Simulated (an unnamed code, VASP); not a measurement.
**One calculation of RbOs, two programs**

File INCAR:

```
ALGO     = Normal         # electronic algorithm
EDIFF    = 1E-6           # SCF threshold, eV
EDIFFG   = -0.04          # ionic threshold
ENCUT    = 600            # plane-wave cutoff, eV
GGA      = PE             # functional
IBRION   = 2              # ionic algorithm
ISIF     = 3              # what is computed and relaxed
ISMEAR   = 0              # smearing method
LASPH    = True           # aspherical terms in the spheres
LCHARG   = False          # write CHGCAR
LREAL    = False          # projectors in reciprocal space
LWAVE    = False          # write WAVECAR
NELM     = 80             # most SCF steps
NSW      = 90             # ionic steps
PREC     = Accurate       # precision mode
SIGMA    = 0.1            # smearing width, eV
```

KPOINTS

```
k-points
0
Gamma
  4 4 4
```

File POSCAR:

```
RbOs
1.0
    0.0000000000      3.8803760058      3.8803760058
    3.8803760058      0.0000000000      3.8803760058
    3.8803760058      3.8803760058      0.0000000000
Rb Os
2 2
Direct
    0.5000000000      0.5000000000      0.5000000000
    0.7500000000      0.7500000000      0.7500000000
    0.0000000000      0.0000000000      0.0000000000
    0.2500000000      0.2500000000      0.2500000000
```

Input for the unnamed code:

```yaml
crystal:
  lattice:
    - [0.0, 3.8803760058, 3.8803760058]
    - [3.8803760058, 0.0, 3.8803760058]
    - [3.8803760058, 3.8803760058, 0.0]
  atoms:
    - { symbol: Rb, position: [0.5, 0.5, 0.5] }
    - { symbol: Rb, position: [0.75, 0.75, 0.75] }
    - { symbol: Os, position: [0.0, 0.0, 0.0] }
    - { symbol: Os, position: [0.25, 0.25, 0.25] }
basis:
  ecutwfc: 420
kpoints:
  mp_grid: { grid: [4, 4, 4] }
hamiltonian:
  xc: pbe
scf:
  occupations: { method: gaussian, width: 0.1 }
  lower_state_search: "off"
output:
  forces: true
  stress: true
  eigenvalues: true
relax:
  adjacent_minimum: "off"
  f_tol: 0.04
  max_steps: 70
  cell: { stress_tol: 0.4 }
```

Alike in both runs: task relaxation of cell and atoms; functional PBE; k mesh 4 × 4 × 4; occupations gaussian, width 0.1 eV; no spin polarisation.

|  | VASP | unnamed code |
| --- | --- | --- |
| version | VASP 6.6.1 | unnamed code |
| potentials or method | VASP PAW PBE potentials, release 64 (Rb_sv, Os), cutoff 600 eV | scalar-relativistic, plane waves, PAW |
| valence electrons in the cell | 34 | 50 |

```csv
,VASP,unnamed code,unnamed code less VASP
"gap on the k mesh at the Fermi level, each at its own relaxed structure (eV)",none,none,-
relaxed volume (Å³/atom),23.08,22.94,-0.139
relaxed length of the cell vector where the two differ most in proportion (Å),5.073,5.063,-0.0102
```

A gap of «none» marks a metal or a gap that the smearing closes. VASP's potentials hold 34 valence electrons a cell and the unnamed code's 50, so a difference there can come from the potentials and not from the codes.

Spin-orbit coupling is off throughout. Noted on VASP's run: the volume moved by over 15 %.

Cost of the runs:

|  | unnamed code | VASP |
| --- | --- | --- |
| wall time | 11 s | not given |
| run on | 1 thread | 1 core |
| processor | Arm Neoverse V1 | Intel Xeon 6975P-C (Granite Rapids) |
| launch command | `dft run input.yaml --threads 1 --pin off --max-ram 2560MiB --backend cpu --events-out ev --progress --plain --runs-dir out` | `mpirun -np 1 vasp_std > vasp.out` |

Each run was timed once on a shared host, so it is rough. The unnamed code's time covers its whole relaxation, of 6 steps. The unnamed code was a development build.
